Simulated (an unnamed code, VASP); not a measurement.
# YbB2 in VASP and in the unnamed code

File INCAR:

```
SYSTEM = YbB2
PREC = Accurate
ENCUT = 520
EDIFF = 1E-7
ISMEAR = 0
SIGMA = 0.05
LREAL = .False.
LASPH = .True.
NELM = 100
ALGO = Normal
ISIF = 2
LWAVE = .False.
LCHARG = .True.
GGA = PE
LELF = .True.
LVHAR = .True.
NBANDS = 22
```

Contents of KPOINTS:

```
regular mesh
0
Gamma
  12 12 10
  0 0 0
```

The input POSCAR:

```
YbB2
1.0
    3.2767754224      0.0016398636     -0.0130259939
   -1.6369675476      2.8009280538     -0.0046150013
   -0.0155142173     -0.0153040162      3.7964852230
Yb B
1 2
Direct
   -0.0038632087     -0.0048095765     -0.0014874858
    0.3198434747      0.6679923173      0.5034328530
    0.6840197341      0.3368172592      0.4980546329
```

Input for the unnamed code:

```yaml
crystal:
  lattice:
    - [3.2767754224, 0.0016398636, -0.0130259939]
    - [-1.6369675476, 2.8009280538, -0.0046150013]
    - [-0.0155142173, -0.0153040162, 3.796485223]
  atoms:
    - { symbol: Yb, position: [-0.0038632087, -0.0048095765, -0.0014874858] }
    - { symbol: B, position: [0.3198434747, 0.6679923173, 0.503432853] }
    - { symbol: B, position: [0.6840197341, 0.3368172592, 0.4980546329] }
basis:
  ecutwfc: 420
  ecutrho_ratio: 4
kpoints:
  mp_grid: { grid: [12, 12, 10] }
hamiltonian:
  xc: pbe
scf:
  occupations: { method: gaussian, width: 0.05 }
output:
  forces: true
  stress: true
  eigenvalues: true
```

Change from the starting cell: all atoms moved at random (sigma 0.06 Å), cell strained at random (1 %).

Alike in both runs: task single point; functional PBE; k mesh 12 × 12 × 10; occupations gaussian, width 0.05 eV; no spin polarisation.

```csv
,VASP,unnamed code
version,VASP 6.6.1,unnamed code
potentials or method,"VASP PAW PBE potentials, release 64 (Yb, B)","scalar-relativistic, plane waves, PAW"
plane-wave cutoff (eV),520,420
valence electrons in the cell,30,30
```

The unnamed code gave:

```
gap on the k mesh at the Fermi level (eV)                     : none
pressure (GPa)                                                : -0.2
traceless stress, the component that is largest in VASP (GPa) : 3.66
rms of the force components (eV/Å)                            : 0.295
```

Estimate VASP's values.

gap on the k mesh at the Fermi level (eV): none; pressure (GPa): -0.2; traceless stress, the component that is largest in VASP (GPa): 3.73; rms of the force components (eV/Å): 0.295.

Atom by atom the forces differ by 0.001 eV/Å (rms over components). A gap of «none» marks a metal or a gap that the smearing closes.

Spin-orbit coupling is off throughout.

Run times:

|  | VASP | unnamed code |
| --- | --- | --- |
| wall time | not given | 25 s |
| run on | 1 core | 2 threads |
| processor | Intel Xeon 6975P-C (Granite Rapids) | Arm Neoverse V1 |
| launch command | `mpirun -np 1 vasp_std > vasp.out` | `dft run input.yaml --threads 2 --pin off --max-ram 2662MiB --backend cpu --events-out ev --progress --plain --runs-dir out` |

Each run was timed once on a shared host, so it is rough. A run may also have computed things that aren't shown. The unnamed code was a development build. These times show the scale of the cost.
